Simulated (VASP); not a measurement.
**BP: single point with PBEsol**

Crystal: BP.

```xyz
2
Lattice="0.0000 2.2683 2.2683 2.2683 0.0000 2.2683 2.2683 2.2683 0.0000" Properties=species:S:1:pos:R:3 pbc="T T T"
B     0.0000    0.0000    0.0000
P     1.1342    1.1342    1.1342
```

```
Program                : VASP 6.6.1
Task                   : single point
Functional             : PBEsol
Potentials or basis    : VASP PAW PBE potentials, release 64 (B, P)
Cutoff                 : 500 eV
k mesh                 : 6 × 6 × 6
Occupations            : gaussian, width 0.01 eV
Spin                   : no spin polarisation
Dipole correction      : no
Further INCAR settings : ALGO = Normal; EDIFF = 1e-06; NBANDS = 11
```

| Item | Value |
| --- | --- |
| Pressure | -1.6 GPa |
| Band gap on the k mesh | 1.22 eV, indirect (least direct gap 3.36 eV) |

Levels at points of the mesh, in eV from the valence-band top:
| k point | band 2 | band 3 | band 4 | band 5 | band 6 | band 7 |
| --- | --- | --- | --- | --- | --- | --- |
| (0.00, 0.00, 0.00) | 0.00 | 0.00 | 0.00 | 3.36 | 3.36 | 3.36 |
| (0.50, 0.00, 0.00) | -9.11 | -1.77 | -1.77 | 3.74 | 4.65 | 4.65 |
| (0.50, 0.50, 0.00) | -8.61 | -4.15 | -4.15 | 1.22 | 1.51 | 12.10 |

Run time: 3.9 s on 1 thread of Intel(R) Xeon(R) Platinum 8259CL CPU @ 2.50GHz (Skylake/Cascade Lake), on a shared host, peak memory 0.13 GiB.

Caveat: the PAW data sets were made with another functional, which shifts forces and pressure a little. A k mesh can miss the band edges.
